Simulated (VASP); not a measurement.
**Al12O: relaxation of the atoms with PBE**

The system is Al12O, a slab with vacuum.

```
CELL_PARAMETERS angstrom
5.71352 0.00000 0.00000
-2.85676 4.94805 0.00000
0.00000 0.00000 20.10138
ATOMIC_POSITIONS crystal
Al 0.33333 0.16667 0.19899
Al 0.33333 0.66667 0.19899
Al 0.83333 0.16667 0.19899
Al 0.83333 0.66667 0.19899
Al 0.16667 0.33333 0.31345
Al 0.16667 0.83333 0.31345
Al 0.66667 0.33333 0.31345
Al 0.66667 0.83333 0.31345
Al 0.00000 0.00000 0.42790
Al 0.00000 0.50000 0.42790
Al 0.50000 0.00000 0.42790
Al 0.50000 0.50000 0.42790
O 0.00000 0.25000 0.47617
```

- Program: VASP 6.6.1
- Task: relaxation of the atoms
- Functional: PBE
- Potentials or basis: VASP PAW PBE potentials, release 64 (Al, O)
- Cutoff: 520 eV
- k mesh: 6 × 6 × 1
- Occupations: gaussian, width 0.1 eV
- Spin: no spin polarisation
- Dipole correction: yes
- Atoms held fixed (from 0): [0, 1, 2, 3, 4, 5, 6, 7, 8, 9, 10, 11]
- Further INCAR settings: ALGO = Fast; EDIFF = 1e-06; IBRION = 2; EDIFFG = -0.025; NSW = 36
- Atoms held along some axes (from 0): atom 12 along a and b

| Quantity | Value |
| --- | --- |
| Energy gained by relaxing | 4.6 meV/atom |
| Ionic steps | 3 |
| Band gap on the k mesh | zero (bands 21 and 22 overlap by 0.57 eV) |

The path:
| step | energy change (eV) | largest force on free atoms (eV/Å) | pressure (GPa) |
| --- | --- | --- | --- |
| 1 | 0.0000 | 1.3036 | -0.03 |
| 2 | -0.0533 | 0.4020 | -0.29 |
| 3 | -0.0592 | 0.0018 | -0.40 |

Final structure:
```
Al O
1.0
     5.71352    0.00000    0.00000
    -2.85676    4.94805    0.00000
     0.00000    0.00000   20.10138
Al O
12 1
Direct
  0.33333 0.16667 0.19899
  0.33333 0.66667 0.19899
  0.83333 0.16667 0.19899
  0.83333 0.66667 0.19899
  0.16667 0.33333 0.31345
  0.16667 0.83333 0.31345
  0.66667 0.33333 0.31345
  0.66667 0.83333 0.31345
  0.00000 0.00000 0.42790
  0.00000 0.50000 0.42790
  0.50000 0.00000 0.42790
  0.50000 0.50000 0.42790
  0.00000 0.25000 0.48076
```

Levels at points of the mesh, in eV from the Fermi level:
```csv
k point,band 17,band 18,band 19,band 20,band 21,band 22,band 23,band 24,band 25,band 26
"(0.00, 0.00, 0.00)",-2.80,-2.41,-2.25,-1.74,-0.42,-0.28,-0.22,0.65,0.67,0.82
"(0.50, 0.00, 0.00)",-1.36,-0.79,-0.56,-0.18,-0.18,0.04,0.94,1.09,1.44,1.57
"(0.00, 0.50, 0.00)",-1.27,-0.81,-0.55,-0.44,-0.23,0.14,0.94,1.23,1.51,1.61
```

Wall time 6.1 min on 4 MPI ranks on Oxide Virtual Turin-like Processor, with other jobs on the host, peak memory 0.71 GiB a rank.
